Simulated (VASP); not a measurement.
Input of a VASP 6.6.1 run:

Contents of INCAR:

```
SYSTEM = TiO2
PREC = Accurate
ENCUT = 520
EDIFF = 1E-6
ISMEAR = 0
SIGMA = 0.1
LREAL = .FALSE.
LASPH = .TRUE.
NELM = 100
ALGO = Normal
ISIF = 2
LWAVE = .FALSE.
LCHARG = .FALSE.
GGA = PE
NBANDS = 33
```

KPOINTS

```
Automatic mesh
0
G
  8 8 8
  0 0 0
```

POSCAR

```
TiO2
1.0
   -1.9001769157      1.9001769157      4.8490344533
    1.9001769157     -1.9001769157      4.8490344533
    1.9001769157      1.9001769157     -4.8490344533
Ti O
2 4
Direct
    0.0000000000      0.0000000000      0.0000000000
    0.7500000000      0.2500000000      0.5000000000
    0.7937060255      0.7937060255      0.0000000000
    0.2062939745      0.2062939745      0.0000000000
    0.9562939745      0.4562939745      0.5000000000
    0.5437060255      0.0437060255      0.5000000000
```

Potentials or basis: VASP PAW PBE potentials, release 64 (Ti_sv, O).

The run is started by

```sh
$ cat potpaw_PBE.64/Ti_sv/POTCAR potpaw_PBE.64/O/POTCAR > POTCAR
$ mpirun -np 1 vasp_std > vasp.out
```

Problem. What does it give for the largest force?

Solution. 0.046 eV/Å.

Problem. What does it give for the band gap on the k mesh?

Solution. 2.14 eV (least direct gap 2.41 eV).

Forces in eV/Å, atoms in the order of the input:
```
Ti   0.000  0.000  0.000
Ti   0.000  0.000  0.000
O    0.000  0.000 -0.046
O    0.000  0.000  0.046
O    0.000  0.000  0.046
O    0.000  0.000 -0.046
```

A k mesh can miss the band edges.

Timing: the PBE single point behind this (6 atoms in its input) took 2.4 min of wall time on one MPI rank of Intel Xeon 6975P-C (Granite Rapids). The host was shared, so the time is rough.
